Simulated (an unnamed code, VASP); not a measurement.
Two plane-wave programs on SrTiO3

```xyz
5
Lattice="3.9348 0.0000 0.0000 0.0000 3.9348 0.0000 0.0000 0.0000 3.9348" Properties=species:S:1:pos:R:3 pbc="T T T"
Sr    1.9674    1.9674    1.9674
Ti    0.0000    0.0000    0.0000
O     0.0000    0.0000    1.9674
O     0.0000    1.9674    0.0000
O     1.9674    0.0000    0.0000
```

Change from the starting cell: species swapped into the CaTiO3 type (Cmmm, No. 65).

Alike in both runs: task relaxation of cell and atoms; functional PBE; k mesh 8 × 8 × 8; occupations gaussian, width 0.02 eV; no spin polarisation.

|  | VASP | unnamed code |
| --- | --- | --- |
| version | VASP 6.6.1 | unnamed code |
| potentials or method | VASP PAW PBE potentials, release 64 (Sr_sv, Ti_sv, O) | scalar-relativistic, plane waves, PAW |
| plane-wave cutoff (eV) | 600 | 420 |
| valence electrons in the cell | 40 | 40 |

The unnamed code gave:

| Quantity | Value |
| --- | --- |
| gap on the k mesh at the Fermi level, each at its own relaxed structure (eV) | 1.84 |
| relaxed volume (Å³/atom) | 12.20 |
| relaxed length of the cell vector where the two differ most in proportion (Å) | 3.936 |

Q: Which values does VASP return?

A: gap on the k mesh at the Fermi level, each at its own relaxed structure (eV): 1.81; relaxed volume (Å³/atom): 12.23; relaxed length of the cell vector where the two differ most in proportion (Å): 3.940.

How long it took:

- unnamed code: 12 s of wall time on 1 thread of an Arm Neoverse V1, started by `dft run input.yaml --threads 1 --pin off --max-ram 2560MiB --backend cpu --events-out ev --progress --plain --runs-dir out`.

Each time is that of a single run on a host shared with other jobs, which can slow it. The unnamed code's time covers its whole relaxation, of 3 steps. The unnamed code was a development build. These times show the scale of the cost.
